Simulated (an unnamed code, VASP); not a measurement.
## Two plane-wave programs on PtSe2

```xyz
3
Lattice="3.7385 0.0000 0.0000 -1.8693 3.2376 0.0000 0.0000 0.0000 4.6373" Properties=species:S:1:pos:R:3 pbc="T T T"
Pt    0.0000    0.0000    0.0000
Se    0.0000    2.1584    1.2604
Se    1.8693    1.0792    3.3769
```

Alike in both runs: functional PBEsol; dispersion D3(BJ); k mesh 12 × 12 × 8; occupations gaussian, width 0.1 eV; no spin polarisation.

The unnamed code relaxed the structure, and its values are those at the end. VASP's run is a single point on that final structure, the one shown.

|  | VASP | unnamed code |
| --- | --- | --- |
| version | VASP 6.6.1 | unnamed code |
| potentials or method | VASP PAW PBE potentials, release 64 (Pt, Se) | scalar-relativistic, plane waves, PAW |
| plane-wave cutoff (eV) | 520 | 420 |
| valence electrons in the cell | 22 | 50 |

The unnamed code gave:

```
gap on the k mesh at the Fermi level (eV) : none
pressure (GPa)                            : 0.0
rms of the force components (eV/Å)        : 0.000
```

**Question.** Which values does VASP return?

**Answer.** gap on the k mesh at the Fermi level (eV): none; pressure (GPa): 0.1; rms of the force components (eV/Å): 0.008.

VASP's potentials were made for PBE, not for PBEsol. A gap of «none» marks a metal or a gap that the smearing closes. VASP's potentials hold 22 valence electrons a cell and the unnamed code's 50, so a difference there can come from the potentials and not from the codes.

Neither program's run includes spin-orbit coupling.

Time and hardware:

|  | unnamed code | VASP |
| --- | --- | --- |
| wall time | 58 s | not given |
| run on | 1 thread | 1 core |
| processor | Intel Xeon 6975P-C (Granite Rapids) | Intel Xeon Platinum 8259CL (Skylake/Cascade Lake) |
| launch command | `dft run input.yaml --threads 1 --pin off --max-ram 2560MiB --backend cpu --events-out ev --progress --plain --runs-dir out` | `mpirun -np 1 vasp_std > vasp.out` |

Each time is that of a single run on a shared host, so it is rough. The unnamed code's time covers its whole relaxation, of 8 steps. The unnamed code was a development build. These times show the scale of the cost.
